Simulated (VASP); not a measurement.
**Cu: single point with PBE**

Crystal: Cu.

```
Cu
1.0
     0.00000    1.81469    1.81469
     1.81469    0.00000    1.81469
     1.81469    1.81469    0.00000
Cu
1
Direct
  0.00000 0.00000 0.00000
```

- Program: VASP 6.6.1
- Task: single point
- Functional: PBE
- Potentials or basis: VASP PAW PBE potentials, release 64 (Cu)
- Cutoff: 600 eV
- k mesh: 20 × 20 × 20
- Occupations: gaussian, width 0.1 eV
- Spin: no spin polarisation
- Dipole correction: no
- Further INCAR settings: ALGO = Normal; EDIFF = 1e-06; NBANDS = 12

```yaml
Pressure: 0.7 GPa
Band_gap_on_the_k_mesh: zero (an odd number of electrons rules out a gap without spin polarisation)
```

Levels at points of the mesh, in eV from the Fermi level:
```tsv
k point	band 2	band 3	band 4	band 5	band 6	band 7	band 8	band 9	band 10	band 11
(0.00, 0.00, 0.00)	-2.96	-2.96	-2.96	-2.16	-2.16	22.52	25.08	25.08	25.08	27.56
(0.50, 0.00, 0.00)	-3.00	-3.00	-1.60	-1.60	-0.94	3.72	21.02	21.91	21.91	24.93
(0.50, 0.50, 0.00)	-4.33	-1.62	-1.46	-1.46	1.53	7.06	13.02	13.02	17.48	20.09
```

It took 26 s on 1 thread of Intel Xeon 8481C (shared host), peak memory 0.17 GiB.
